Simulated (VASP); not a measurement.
Wanted: the native input for a VASP 6.6.1 run.

```
Task                   : single point
Functional             : PBE
Potentials or basis    : VASP PAW PBE potentials, release 64 (Pt)
Cutoff                 : 520 eV
k mesh                 : 20 × 20 × 20
Occupations            : gaussian, width 0.15 eV
Spin                   : no spin polarisation
Dipole correction      : no
Further INCAR settings : ALGO = Normal; EDIFF = 1e-06; NBANDS = 11
```

The structure of Pt lies in POSCAR:

```
Pt
1.0
   -0.1984964712      1.8261675346      1.8261675346
    1.8261675346     -0.1984964712      1.8261675346
    1.8261675346      1.8261675346     -0.1984964712
Pt
1
Direct
    0.0000000000      0.0000000000      0.0000000000
```

The input as run:

INCAR

```
  PREC = Accurate
  ENCUT = 520
  EDIFF = 1E-6
  ISMEAR = 0
  SIGMA = 0.15
  LREAL = F
  LASPH = T
  NELM = 60
  ALGO = Normal
  ISIF = 2
  LWAVE = F
  LCHARG = F
  GGA = PE
  NBANDS = 11
```

KPOINTS

```
regular mesh
0
Gamma
  20 20 20
```

Potentials or basis: VASP PAW PBE potentials, release 64 (Pt).

Run with:

```sh
$ cat potpaw_PBE.64/Pt/POTCAR > POTCAR
$ mpirun -np 1 vasp_std > vasp.out
```

It gave:

```json
{
  "Pressure": "40.5 GPa",
  "Band gap on the k mesh": "zero (bands 5 and 6 overlap by 3.57 eV)"
}
```

Caveat: the cell stands under pressure; spin-orbit coupling is left out, which moves the levels of the heavy elements.

It took 92 s on 1 thread of Intel(R) Xeon(R) Platinum 8259CL CPU @ 2.50GHz (Skylake/Cascade Lake), with other jobs on the host, peak memory 0.23 GiB.
